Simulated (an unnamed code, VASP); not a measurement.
One calculation of SrTiO3, two programs

```
CELL_PARAMETERS angstrom
3.93413 0.00000 0.00000
0.00000 3.93413 0.00000
0.00000 0.00000 3.93413
ATOMIC_POSITIONS crystal
Sr 0.00000 0.00000 0.00000
Ti 0.50000 0.50000 0.50000
O 0.50000 0.00000 0.50000
O 0.50000 0.50000 0.00000
O 0.00000 0.50000 0.50000
```

Alike in both runs: functional PBE; k mesh 4 × 4 × 4; occupations gaussian, width 0.1 eV; no spin polarisation.

The unnamed code relaxed the structure, and its values are those at the end. VASP's run is a single point on that final structure, the one shown.

|  | VASP | unnamed code |
| --- | --- | --- |
| version | VASP 6.6.1 | unnamed code |
| potentials or method | VASP PAW PBE potentials, release 64 (Sr_sv, Ti_sv, O) | scalar-relativistic, plane waves, PAW |
| plane-wave cutoff (eV) | 600 | 420 |
| valence electrons in the cell | 40 | 40 |

|  | VASP | unnamed code | unnamed code less VASP |
| --- | --- | --- | --- |
| gap on the k mesh at the Fermi level (eV) | 1.80 | 1.83 | +0.030 |
| least direct gap on the mesh (eV) | 2.16 | 2.18 | +0.020 |
| pressure (GPa) | 0.8 | 0.3 | -0.44 |

How long it took:

|  | unnamed code | VASP |
| --- | --- | --- |
| wall time | 4.3 s | not given |
| run on | 1 thread | 1 core |
| processor | Arm Neoverse V1 | Intel Xeon 8481C |
| launch command | `dft run input.yaml --threads 1 --pin off --max-ram 2560MiB --backend cpu --events-out ev --progress --plain --runs-dir out` | `mpirun -np 1 vasp_std > vasp.out` |

Each run was timed once on a host shared with other jobs, which can slow it. The unnamed code's time covers its whole relaxation, of 3 steps. The unnamed code was a development build.
